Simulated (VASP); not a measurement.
# Pa2Te (Fm-3m) in VASP: further runs, part 2 of 2

VASP 6.6.1. The steps go on from the part before.

### 3 Single point, PBEsol, collinear spin (29.33 Å³/atom)

This run uses another cell than the first one, of 29.33 Å³/atom.

Input file INCAR:

```
  PREC = Accurate
  ENCUT = 520
  EDIFF = 1E-7
  ISMEAR = 0
  SIGMA = 0.05
  LREAL = F
  LASPH = T
  NELM = 150
  ALGO = Normal
  ISIF = 2
  LWAVE = F
  LCHARG = F
  ISPIN = 2
  MAGMOM = 0.05 0.05 0
  LORBIT = 11
  LMAXMIX = 6
  GGA = PS
  NBANDS = 27
```

Input file KPOINTS:

```
regular mesh
0
Gamma
  8 8 8
```

Input file POSCAR:

```
Pa2Te
1.0
    0.0000000000      3.5301509200      3.5301509200
    3.5301509200      0.0000000000      3.5301509200
    3.5301509200      3.5301509200      0.0000000000
Pa Te
2 1
Direct
    0.2500000000      0.2500000000      0.2500000000
    0.7500000000      0.7500000000      0.7500000000
    0.0000000000      0.0000000000      0.0000000000
```

Potentials or basis: VASP PAW PBE potentials, release 64 (Pa, Te).

Started as:

```
> cat potpaw_PBE.64/Pa/POTCAR potpaw_PBE.64/Te/POTCAR > POTCAR
> mpirun -np 1 vasp_std > vasp.out
```

OUTCAR:

```text
PREC = Accurate
   ENCUT = 520
   EDIFF = 1E-7
   ISMEAR = 0
   LREAL = F
   LASPH = T
   NELM = 150
   ISIF = 2
   ISPIN = 2
   LORBIT = 11
   GGA = PS

 ion  position               nearest neighbor table
   1  0.250  0.250  0.250-   3 3.06   3 3.06   3 3.06   3 3.06   2 3.53   2 3.53   2 3.53   2 3.53
                             2 3.53   2 3.53
   2  0.750  0.750  0.750-   3 3.06   3 3.06   3 3.06   3 3.06   1 3.53   1 3.53   1 3.53   1 3.53
                             1 3.53   1 3.53
   3  0.000  0.000  0.000-   2 3.06   2 3.06   2 3.06   1 3.06   2 3.06   1 3.06   1 3.06   1 3.06

  LATTYP: Found a face centered cubic cell.
 ALAT       =     7.0603018400

  Lattice vectors:

 A1 = (   0.0000000000,   3.5301509200,   3.5301509200)
 A2 = (   3.5301509200,   0.0000000000,   3.5301509200)
 A3 = (   3.5301509200,   3.5301509200,   0.0000000000)

Analysis of symmetry for initial positions (statically):
=====================================================================
 Subroutine PRICEL returns:
 Original cell was already a primitive cell.

 Routine SETGRP: Setting up the symmetry group for a
 face centered cubic supercell.

 Subroutine GETGRP returns: Found 48 space group operations
 (whereof 48 operations were pure point group operations)
 out of a pool of 48 trial point group operations.

The static configuration has the point symmetry O_h .

Analysis of symmetry for dynamics (positions and initial velocities):
=====================================================================
 Subroutine PRICEL returns:
 Original cell was already a primitive cell.

 Routine SETGRP: Setting up the symmetry group for a
 face centered cubic supercell.

 Subroutine GETGRP returns: Found 48 space group operations
 (whereof 48 operations were pure point group operations)
 out of a pool of 48 trial point group operations.

The dynamic configuration has the point symmetry O_h .

Analysis of structural, dynamic, and magnetic symmetry:
[... 159 lines left out ...]

  energy without entropy =      -22.87938326  energy(sigma->0) =      -22.88529557

 E-fermi :   9.9717     XC(G=0): -10.8707

 val. band max:        9.9552108400   @ k =   0.3750   0.0000   0.0000
 cond. band min:       9.9836702990   @ k =   0.3750   0.0000   0.0000
 fundamental gap:      0.0284594590
 Fermi energy:         9.9717225651

 spin component 1

 k-point     1 :       0.0000    0.0000    0.0000
  band No.  band energies     occupation
      1     -32.4698      1.00000
      2     -32.2714      1.00000
      3      -9.2592      1.00000
      4      -9.2592      1.00000
      5      -9.2592      1.00000
      6      -8.4116      1.00000
[... 709 lines left out ...]
     26      10.9450      0.00000
     27      11.3190      0.00000

 [... further k-points ...]

 spin component 2

 k-point     1 :       0.0000    0.0000    0.0000
  band No.  band energies     occupation
      1     -32.4692      1.00000
      2     -32.2708      1.00000
      3      -9.2587      1.00000
      4      -9.2587      1.00000
      5      -9.2587      1.00000
      6      -8.4111      1.00000
[... 709 lines left out ...]
     26      10.9455      0.00000
     27      11.3196      0.00000

 [... further k-points ...]

------------------------ aborting loop because EDIFF is reached ----------------------------------------

  FORCE on cell =-STRESS in cart. coord.  units (eV):
  Direction    XX          YY          ZZ          XY          YZ          ZX
  --------------------------------------------------------------------------------------
  -------------------------------------------------------------------------------------
  Total       -0.9523455     -0.9523455     -0.9523455     -0.0000000     -0.0000000      0.0000000
  in kB      -17.3418453    -17.3418453    -17.3418453     -0.0000000     -0.0000000      0.0000000
  external PRESSURE =     -17.3418453 kB  Pullay stress =       0.0000000 kB

 VOLUME and BASIS-vectors are now :
 -----------------------------------------------------------------------------
  energy-cutoff  :      520.00
  volume of cell :       87.99
      direct lattice vectors                 reciprocal lattice vectors
     0.000000000  3.530150920  3.530150920    -0.141637004  0.141637004  0.141637004
     3.530150920  0.000000000  3.530150920     0.141637004 -0.141637004  0.141637004
     3.530150920  3.530150920  0.000000000     0.141637004  0.141637004 -0.141637004

 POSITION                                       TOTAL-FORCE (eV/Angst)
 -----------------------------------------------------------------------------------
      1.76508      1.76508      1.76508         0.000000     -0.000000     -0.000000
      5.29523      5.29523      5.29523         0.000000      0.000000      0.000000
      0.00000      0.00000      0.00000        -0.000000      0.000000      0.000000
 -----------------------------------------------------------------------------------
    total drift:                                0.000000     -0.000000      0.000000

  FREE ENERGIE OF THE ION-ELECTRON SYSTEM (eV)
  ---------------------------------------------------
  free  energy   TOTEN  =       -22.8912078765 eV

  energy  without entropy=      -22.8793832577  energy(sigma->0) =      -22.88529557

 total charge

# of ion       s       p       d       f       tot
--------------------------------------------------
    1        2.174   5.828   1.440   1.241  10.683
    2        2.174   5.828   1.440   1.241  10.683
    3        1.338   2.076   0.143   0.000   3.556
--------------------------------------------------
tot          5.687  13.731   3.023   2.482  24.923

 magnetization (x)

# of ion       s       p       d       f       tot
--------------------------------------------------
    1        0.000   0.000   0.000   0.001   0.001
    2        0.000   0.000   0.000   0.001   0.001
    3       -0.000  -0.000   0.000   0.000  -0.000
--------------------------------------------------
tot          0.000  -0.000   0.000   0.002   0.002
```

stdout:

```text
POSCAR found type information on POSCAR PaTe
 POSCAR found :  2 types and       3 ions
 scaLAPACK will be used
 -----------------------------------------------------------------------------
|                                                                             |
|                                                                             |
|     You enforced a specific xc type in the INCAR file but a different       |
|     I HOPE YOU KNOW WHAT YOU ARE DOING!                                     |
|                                                                             |
 -----------------------------------------------------------------------------

 LDA part: xc-table for (Slater+PW92), standard interpolation
 POSCAR, INCAR and KPOINTS ok, starting setup
 FFT: planning ... GRIDC
 FFT: planning ... GRID_SOFT
 FFT: planning ... GRID
 WAVECAR not read
 entering main loop
```

It took 2.9 min on 1 thread of Intel Xeon 6975P-C (Granite Rapids), shared host; peak memory 0.36 GiB.

What came out:

```
Free energy                                           : -22.8912 eV
Pressure                                              : -1.7 GPa
Band gap on the k mesh                                : zero (filled and empty bands overlap)
Net moment                                            : 0.00 μB per cell
Valence electrons inside the program's atomic spheres : Pa 10.68; Te 3.56
```

Caveat: the PAW data sets were made with another functional, which shifts forces and pressure a little; spin-orbit coupling is left out, which moves the levels of the heavy elements.

The gap in the log of VASP goes by the Fermi energy; the results here count the filled bands.